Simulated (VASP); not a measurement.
# SnH2 (P6mm) in VASP: relaxation of cell and atoms with PBE

Aim: the relaxation of cell and atoms of SnH2 with PBE.

Everything below comes from runs of VASP 6.6.1. Logs are shortened: lines on timing, memory, paths and dates and some standing lists are left out, and cuts for length are marked.

## 1. The cell of the first run

The structure is hexagonal, space group P6mm (No. 183). Conventional cell: a = 4.260 Å, b = 4.260 Å, c = 5.401 Å, α = 90.00°, β = 90.00°, γ = 120.00°. Sn (site symmetry 3m) has 3 H at 1.41 Å within 1.9 Å. Within 1.9 Å of H (site symmetry 2mm) lie 2 Sn at 1.41 Å. H (site symmetry 6mm) has 6 Sn at 2.65 Å and 6 H at 2.71 Å within 3.5 Å.

The cell was generated, and may not be a known phase.

## 2. Relaxation of cell and atoms, PBE

INCAR

```
ALGO = Normal
EDIFF = 1E-7
EDIFFG = -0.08
ENCUT = 500
GGA = PE
GGA_COMPAT = False
IBRION = 2
ISIF = 3
ISMEAR = 0
LASPH = True
LCHARG = False
LREAL = False
LWAVE = False
NELM = 120
NELMIN = 4
NSW = 36
PREC = Accurate
SIGMA = 0.15
```

KPOINTS

```
k-points
0
Gamma
  3 3 2
```

POSCAR

```
SnH2
1.0
    4.2595863000      0.0000000000      0.0000000000
   -2.1297931500      3.6889099500      0.0000000000
    0.0000000000      0.0000000000      5.4006997600
Sn H
2 4
Direct
    0.3333333300      0.6666666700      0.4222781500
    0.6666666700      0.3333333300      0.4222781500
    0.5000000000      0.0000000000      0.2937412400
    0.0000000000      0.5000000000      0.2937412400
    0.5000000000      0.5000000000      0.2937412400
    0.0000000000      0.0000000000      0.6031956100
```

Potentials or basis: VASP PAW PBE potentials, release 64 (Sn_d, H).

Launch:

```console
$ cat potpaw_PBE.64/Sn_d/POTCAR potpaw_PBE.64/H/POTCAR > POTCAR
$ mpirun -np 1 vasp_std > vasp.out
```

OUTCAR:

```text
EDIFF = 1E-7
   EDIFFG = -0.08
   ENCUT = 500
   GGA = PE
   IBRION = 2
   ISIF = 3
   ISMEAR = 0
   LASPH = True
   LREAL = False
   NELM = 120
   NELMIN = 4
   NSW = 36
   PREC = Accurate

 ion  position               nearest neighbor table
   1  0.333  0.667  0.422-   4 1.41   3 1.41   5 1.41   2 2.46   2 2.46   2 2.46
   2  0.667  0.333  0.422-   4 1.41   3 1.41   5 1.41   1 2.46   1 2.46   1 2.46
   3  0.500  0.000  0.294-   1 1.41   2 1.41
   4  0.000  0.500  0.294-   1 1.41   2 1.41
   5  0.500  0.500  0.294-   1 1.41   2 1.41
   6  0.000  0.000  0.603-

  LATTYP: Found a hexagonal cell.
 ALAT       =     4.2595863000
 C/A-ratio  =     1.2678930252

  Lattice vectors:

 A1 = (   4.2595863000,   0.0000000000,   0.0000000000)
 A2 = (  -2.1297931500,   3.6889099500,   0.0000000000)
 A3 = (   0.0000000000,   0.0000000000,   5.4006997600)

Analysis of symmetry for initial positions (statically):
=====================================================================
 Subroutine PRICEL returns:
 Original cell was already a primitive cell.

 Routine SETGRP: Setting up the symmetry group for a
 hexagonal supercell.

 Subroutine GETGRP returns: Found 12 space group operations
 (whereof 12 operations were pure point group operations)
 out of a pool of 24 trial point group operations.

The static configuration has the point symmetry C_6v.

Analysis of symmetry for dynamics (positions and initial velocities):
=====================================================================
 Subroutine PRICEL returns:
 Original cell was already a primitive cell.

 Routine SETGRP: Setting up the symmetry group for a
 hexagonal supercell.

 Subroutine GETGRP returns: Found 12 space group operations
 (whereof 12 operations were pure point group operations)
 out of a pool of 24 trial point group operations.

The dynamic configuration has the point symmetry C_6v.

 Subroutine INISYM returns: Found 12 space group operations
 (whereof 12 operations are pure point group operations),
 and found     1 'primitive' translations

----------------------------------------------------------------------------------------

                                     Primitive cell

  volume of cell :      84.8624

  direct lattice vectors                    reciprocal lattice vectors
     4.259586300  0.000000000  0.000000000     0.234764583  0.135541395  0.000000000
    -2.129793150  3.688909950  0.000000000     0.000000000  0.271082790  0.000000000
     0.000000000  0.000000000  5.400699760     0.000000000  0.000000000  0.185161191

  length of vectors
     4.259586300  4.259586304  5.400699760     0.271082790  0.271082790  0.185161191

  position of ions in fractional coordinates (direct lattice)
     0.333333330  0.666666670  0.422278150
     0.666666670  0.333333330  0.422278150
     0.500000000  0.000000000  0.293741240
     0.000000000  0.500000000  0.293741240
     0.500000000  0.500000000  0.293741240
     0.000000000  0.000000000  0.603195610

  ion indices of the primitive-cell ions
   primitive index   ion index
                 1           1
                 2           2
                 3           3
                 4           4
                 5           5
                 6           6

----------------------------------------------------------------------------------------

 KPOINTS: k-points

Automatic generation of k-mesh.
 Grid dimensions read from file:
 generate k-points for:    3    3    2

 Generating k-lattice:

  Cartesian coordinates                     Fractional coordinates (reciprocal lattice)
     0.078254861  0.045180465  0.000000000     0.333333333  0.000000000  0.000000000
     0.000000000  0.090360930  0.000000000     0.000000000  0.333333333  0.000000000
     0.000000000  0.000000000  0.092580596     0.000000000  0.000000000  0.500000000

  Length of vectors
     0.090360930  0.090360930  0.092580596

  Shift w.r.t. Gamma in fractional coordinates (k-lattice)
     0.000000000  0.000000000  0.000000000

 Subroutine IBZKPT returns following result:
 ===========================================

 Found      6 irreducible k-points:

 Following reciprocal coordinates:
            Coordinates               Weight
  0.000000  0.000000  0.000000      1.000000
  0.333333  0.000000  0.000000      6.000000
  0.333333  0.333333  0.000000      2.000000
  0.000000  0.000000  0.500000      1.000000
  0.333333  0.000000  0.500000      6.000000
  0.333333  0.333333  0.500000      2.000000
   k-points           NKPTS =      6   k-points in BZ     NKDIM =      6   number of bands    NBANDS=     20
   number of dos      NEDOS =    301   number of ions     NIONS =      6
   total plane-waves  NPLWV =  40960
   dimension x,y,z NGX =    32 NGY =   32 NGZ =   40
   dimension x,y,z NGXF=    64 NGYF=   64 NGZF=   80
   ions per type =               2   4
   NGX,Y,Z   is equivalent  to a cutoff of  12.49, 12.49, 12.31 a.u.
   NGXF,Y,Z  is equivalent  to a cutoff of  24.98, 24.98, 24.63 a.u.
 SYSTEM =  unknown system
   PREC   = accura    normal or accurate (medium, high low for compatibility)
   ISTART =      0    job   : 0-new  1-cont  2-samecut
   ICHARG =      2    charge: 1-file 2-atom 10-const
   ISPIN  =      1    spin polarized calculation?
   LNONCOLLINEAR =      F non collinear calculations
   LSORBIT =      F    spin-orbit coupling
   LASPH  =      T    aspherical Exc in radial PAW
   ENCUT  =  500.0 eV  36.75 Ry    6.06 a.u.   7.77  7.77  9.85*2*pi/ulx,y,z
   NELM   =    120;   NELMIN=  4; NELMDL= -5     # of ELM steps
   EDIFF  = 0.1E-06   stopping-criterion for ELM
   LREAL  =      F    real-space projection
   EDIFFG = -.8E-01   stopping-criterion for IOM
   NSW    =     36    number of steps for IOM
   IBRION =      2    ionic relax: 0-MD 1-quasi-New 2-CG
   NFREE  =      1    steps in history (QN), initial steepest desc. (CG)
   ISIF   =      3    stress and relaxation
   ISYM   =      2    0-nonsym 1-usesym 2-fastsym
   POTIM  = 0.5000    time-step for ionic-motion
   TEBEG  =    0.0;   TEEND  =   0.0 temperature during run
   PSTRESS=    0.0 pullay stress
   NELECT =      32.0000    total number of electrons
   NUPDOWN=      -1.0000    fix difference up-down
   EMIN   =  10.00;   EMAX   =-10.00  energy-range for DOS
   EFERMI =   0.00;   METHOD = LEGACY
   ISMEAR =     0;   SIGMA  =   0.15  broadening in eV -4-tet -1-fermi 0-gaus
   EFERMI_NEDOS =   21; number of points for ismear=-14 and -15
   IALGO  =     38    algorithm
   IMIX   =      4    mixing-type and parameters
     AMIX     =   0.40;   BMIX     =  1.00
     AMIX_MAG =   1.60;   BMIX_MAG =  1.00
  volume/ion in A,a.u.               =      14.14        95.45
  Fermi-wavevector in a.u.,A,eV,Ry     =   1.182732  2.235039 19.032575  1.398855
  Thomas-Fermi vector in A             =   2.318980
   LORBIT       =      0    0 simple, 1 ext, 2 COOP (PROOUT), +10 PAW based schemes
   GGA     = PE    functional components
   LHFCALC =     F    Hartree Fock is set to
   AEXX    =    0.0000 exact exchange contribution
   IVDW    =     0    specifies the selected vdW correction
   LEPSILON=     F    determine dielectric tensor
   LRPA    =     F    only Hartree local field effects (RPA)
 conjugate gradient relaxation of ions
 non-spin polarized calculation
 Gauss-broadening in eV      SIGMA  =   0.15
  energy-cutoff  :      500.00
  volume of cell :       84.86
 maximum number of plane-waves:      2197
 NGX is ok and might be reduce to    32

--------------------------------------- Ionic step        1  -------------------------------------------

 number of electron      32.0000012 magnetization

 Free energy of the ion-electron system (eV)
  ---------------------------------------------------
  ext. energy  EPLUGINS =         0.00000000
  ---------------------------------------------------
  free energy    TOTEN  =        -1.96393803 eV

  energy without entropy =       -1.96393800  energy(sigma->0) =       -1.96393801

------------------------ aborting loop because EDIFF is reached ----------------------------------------

  FORCE on cell =-STRESS in cart. coord.  units (eV):
  Direction    XX          YY          ZZ          XY          YZ          ZX
  --------------------------------------------------------------------------------------
  -------------------------------------------------------------------------------------
  Total       50.4718738     50.4718739     18.7626904      0.0000000      0.0000000      0.0000000
  in kB      952.8938001    952.8938025    354.2339524      0.0000000      0.0000000      0.0000000
  external PRESSURE =     753.3405183 kB  Pullay stress =       0.0000000 kB
[... 25 lines left out ...]
  energy  without entropy=       -1.9639379991  energy(sigma->0) =       -1.96393801

--------------------------------------- Ionic step        2  -------------------------------------------

 number of electron      31.9999999 magnetization

 E-fermi :  -0.8370     XC(G=0):  -6.0190

 val. band max:       -1.2124447439   @ k =   0.0000   0.0000   0.5000
 cond. band min:      -0.4330473960   @ k =   0.3333   0.0000   0.5000
 fundamental gap:      0.7793973480
 Fermi energy:        -0.8369599350

 k-point     1 :       0.0000    0.0000    0.0000
  band No.  band energies     occupation
      1     -22.8969      2.00000
      2     -22.8968      2.00000
      3     -22.8951      2.00000
      4     -22.8785      2.00000
      5     -22.8785      2.00000
      6     -22.8608      2.00000
[... 12 lines left out ...]
     19       0.9927      0.00000
[... 187 lines left out ...]
  FREE ENERGIE OF THE ION-ELECTRON SYSTEM (eV)
  ---------------------------------------------------
  free  energy   TOTEN  =       -17.2420622032 eV

  energy  without entropy=      -17.2420622032  energy(sigma->0) =      -17.24206220

[... ionic steps 4 to 11 ...]

--------------------------------------- Ionic step       12  -------------------------------------------

 number of electron      31.9999986 magnetization

------------------------ aborting loop because EDIFF is reached ----------------------------------------

  FORCE on cell =-STRESS in cart. coord.  units (eV):
  Direction    XX          YY          ZZ          XY          YZ          ZX
  --------------------------------------------------------------------------------------
  -------------------------------------------------------------------------------------
  Total       -0.8013408     -0.8013408     -0.4700597      0.0000000      0.0000000     -0.0000000
  in kB       -9.7685789     -9.7685790     -5.7301646      0.0000000      0.0000000     -0.0000000
  external PRESSURE =      -8.4224408 kB  Pullay stress =       0.0000000 kB
[... 65 lines left out ...]
  energy  without entropy=      -17.4238040066  energy(sigma->0) =      -17.42380401

--------------------------------------- Ionic step       14  -------------------------------------------

 number of electron      31.9999988 magnetization

 Free energy of the ion-electron system (eV)
  ---------------------------------------------------
  ext. energy  EPLUGINS =         0.00000000
  ---------------------------------------------------
  free energy    TOTEN  =       -17.42676987 eV

  energy without entropy =      -17.42676987  energy(sigma->0) =      -17.42676987

 E-fermi :   1.7339     XC(G=0):  -7.1300

 val. band max:        1.0498542784   @ k =   0.0000   0.0000   0.0000
 cond. band min:       2.6130022369   @ k =   0.3333   0.0000   0.5000
 fundamental gap:      1.5631479585
 Fermi energy:         1.7338927951

 k-point     1 :       0.0000    0.0000    0.0000
  band No.  band energies     occupation
      1     -20.3377      2.00000
      2     -20.3377      2.00000
      3     -20.2162      2.00000
      4     -20.2162      2.00000
      5     -20.2073      2.00000
      6     -20.1958      2.00000
[... 12 lines left out ...]
     19       3.8590      0.00000
[... 147 lines left out ...]
  FREE ENERGIE OF THE ION-ELECTRON SYSTEM (eV)
  ---------------------------------------------------
  free  energy   TOTEN  =       -17.4267698673 eV

  energy  without entropy=      -17.4267698673  energy(sigma->0) =      -17.42676987

 reached required accuracy - stopping structural energy minimisation
```

It took 3.3 min on 1 thread of Intel Xeon 8481C, shared host; peak memory 0.19 GiB.

Results:

```
Free energy                           : -17.4268 eV
Relaxed volume                        : 20.85 Å³/atom
Relaxed cell                          : a = 5.227 Å, b = 5.227 Å, c = 5.287 Å, α = 90.00°, β = 90.00°, γ = 120.00°
Space group after relaxing (to 0.1 Å) : P6mm (No. 183)
Energy gained by relaxing             : 2577.1 meV/atom
Ionic steps                           : 14
Pressure after relaxing               : 0.1 GPa
Largest force after relaxing          : 0.058 eV/Å
Band gap on the k mesh                : 1.56 eV (least direct gap 2.27 eV)
```

Forces in eV/Å, atoms in the order of the input:
```
Sn   0.000  0.000  0.000
Sn   0.000  0.000  0.000
H    0.000  0.000 -0.019
H    0.000  0.000 -0.019
H    0.000  0.000 -0.019
H    0.000  0.000  0.058
```

The path:
| step | energy change (eV) | largest force (eV/Å) | pressure (GPa) | volume (Å³) |
| --- | --- | --- | --- | --- |
| 1 | 0.0000 | 15.0703 | 75.33 | 84.86 |
| 2 | -11.0898 | 2.2588 | -6.97 | 193.02 |
| 3 | -15.2781 | 0.5829 | -1.03 | 132.09 |
| 4 | -15.2968 | 0.4512 | -0.56 | 130.82 |
| 5 | -15.3109 | 0.4247 | 0.34 | 128.63 |
| 6 | -15.3075 | 0.4110 | -0.08 | 129.62 |
| 7 | -15.3613 | 0.3824 | -0.10 | 130.29 |
| 8 | -15.4206 | 0.2951 | -0.02 | 132.06 |
| 9 | -15.4209 | 0.3011 | -0.03 | 131.95 |
| 10 | -15.4316 | 0.2614 | -0.26 | 132.00 |
| 11 | -15.4431 | 0.1405 | -0.94 | 132.14 |
| 12 | -15.4483 | 0.1257 | -0.84 | 131.43 |
| 13 | -15.4599 | 0.0857 | -0.55 | 129.30 |
| 14 | -15.4628 | 0.0577 | 0.10 | 125.11 |

Final structure:
```cif
data_structure
_symmetry_space_group_name_H-M 'P 1'
_symmetry_Int_Tables_number 1
_cell_length_a 5.2273
_cell_length_b 5.2273
_cell_length_c 5.2869
_cell_angle_alpha 90.000
_cell_angle_beta 90.000
_cell_angle_gamma 120.000
_cell_volume 125.11
loop_
_atom_site_label
_atom_site_type_symbol
_atom_site_fract_x
_atom_site_fract_y
_atom_site_fract_z
_atom_site_occupancy
Sn1 Sn 0.33333 0.66667 0.50637 1
Sn2 Sn 0.66667 0.33333 0.50637 1
H1 H 0.50000 0.00000 0.25869 1
H2 H 0.00000 0.50000 0.25869 1
H3 H 0.50000 0.50000 0.25869 1
H4 H 0.00000 0.00000 0.54017 1
```

Caveat: the k points lie up to 0.59 Å⁻¹ apart in the final cell; the volume moved by over 15 % at a fixed basis, so the end points are rough; spin-orbit coupling is left out, which moves the levels of the heavy elements; the relaxation stopped at a loose force limit of 0.08 eV/Å, so its end isn't a converged minimum. A k mesh can miss the band edges.
